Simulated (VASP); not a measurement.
A run of VASP 6.6.1:

File POSCAR:

```
Br
1.0
   -1.3154296498      1.6228676114      3.5934723685
    1.3154296498     -1.6228676114      3.5934723685
    1.3154296498      1.6228676114     -3.5934723685
Br
1
Direct
    0.0446330139     -0.0011012739      0.0379899890
```

File INCAR.step1:

```
ALGO = Normal ; EDIFF = 1E-5
ENCUT = 550 ; GGA = PE
GGA_COMPAT = F ; ISMEAR = -1
LASPH = T ; LCHARG = F
LREAL = F ; LWAVE = T
NBANDS = 10 ; NELM = 120
PREC = Accurate ; SIGMA = 0.1
```

File INCAR.step2:

```
ALGO = Normal ; EDIFF = 1E-6
ENCUT = 550 ; GGA_COMPAT = F
ISIF = 2 ; ISMEAR = -1
ISTART = 1 ; LASPH = T
LCHARG = F ; LMIXTAU = T
LREAL = F ; LWAVE = F
METAGGA = R2SCAN ; NBANDS = 10
NELM = 120 ; PREC = Accurate
SIGMA = 0.1
```

File KPOINTS:

```
k-points
0
Gamma
  9 9 9
```

Potentials or basis: VASP PAW PBE potentials, release 64 (Br).

Launch:

```sh
$ cat potpaw_PBE.64/Br/POTCAR > POTCAR
$ cp INCAR.step1 INCAR
$ mpirun -np 1 vasp_std > vasp.out
$ cp INCAR.step2 INCAR
$ mpirun -np 1 vasp_std > vasp.out
```

Hardware: 1 thread of Intel(R) Xeon(R) Processor (Emerald Rapids), with other jobs on the host.

Estimate the wall time of this run.

It took 2.3 min on 1 thread of Intel(R) Xeon(R) Processor (Emerald Rapids), with other jobs on the host, peak memory 0.21 GiB. Counts: k points 125.
